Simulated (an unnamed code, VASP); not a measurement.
CoSi4Ru3: VASP beside the unnamed code

```
CELL_PARAMETERS angstrom
5.79519 0.00000 0.00000
0.00000 5.79519 0.00000
0.00000 0.00000 2.92405
ATOMIC_POSITIONS crystal
Co 0.50000 0.50000 0.00000
Si 0.74464 0.74464 0.50000
Si 0.74464 0.25536 0.50000
Si 0.25536 0.74464 0.50000
Si 0.25536 0.25536 0.50000
Ru 0.00000 0.00000 0.00000
Ru 0.00000 0.50000 0.00000
Ru 0.50000 0.00000 0.00000
```

Alike in both runs: functional PBE; k mesh 8 × 8 × 12; occupations gaussian, width 0.1 eV; collinear spin.

The unnamed code relaxed the structure, and its values are those at the end. VASP's run is a single point on that final structure, the one shown.

```csv
,VASP,unnamed code
version,VASP 6.6.1,unnamed code
potentials or method,"VASP PAW PBE potentials, release 64 (Co, Si, Ru_pv)","scalar-relativistic, plane waves, PAW"
plane-wave cutoff (eV),520,420
valence electrons in the cell,67,81
```

|  | VASP | unnamed code | unnamed code less VASP |
| --- | --- | --- | --- |
| gap on the k mesh at the Fermi level (eV) | none | none | - |
| pressure (GPa) | -0.3 | 0.0 | +0.32 |
| rms of the force components (eV/Å) | 0.025 | 0.001 | -0.0247 |
| net moment per atom (μB) | 0.00 | 0.09 | +0.088 |
| size of the moment on the site where the two differ most (μB) | 0.00 | 0.61 | +0.614 |

Site moments also hang on the region over which each program counts them. A gap of «none» marks a metal or a gap that the smearing closes. VASP's potentials hold 67 valence electrons a cell and the unnamed code's 81, so a difference there can come from the potentials and not from the codes.

Cost of the runs:

|  | VASP | unnamed code |
| --- | --- | --- |
| wall time | not given | 5.7 min |
| run on | 4 cores (one MPI rank each) | 1 thread |
| processor | Intel Xeon Platinum 8259CL (Skylake/Cascade Lake) | AMD EPYC 7R43 (Zen 3) |
| launch command | `mpirun -np 4 vasp_std > vasp.out` | `dft run input.yaml --threads 1 --pin off --max-ram 2560MiB --backend cpu --events-out ev --progress --plain --runs-dir out` |

Each run was timed once on a shared host, so it is rough. The unnamed code's time covers its whole relaxation, of 4 steps. The unnamed code was a development build.
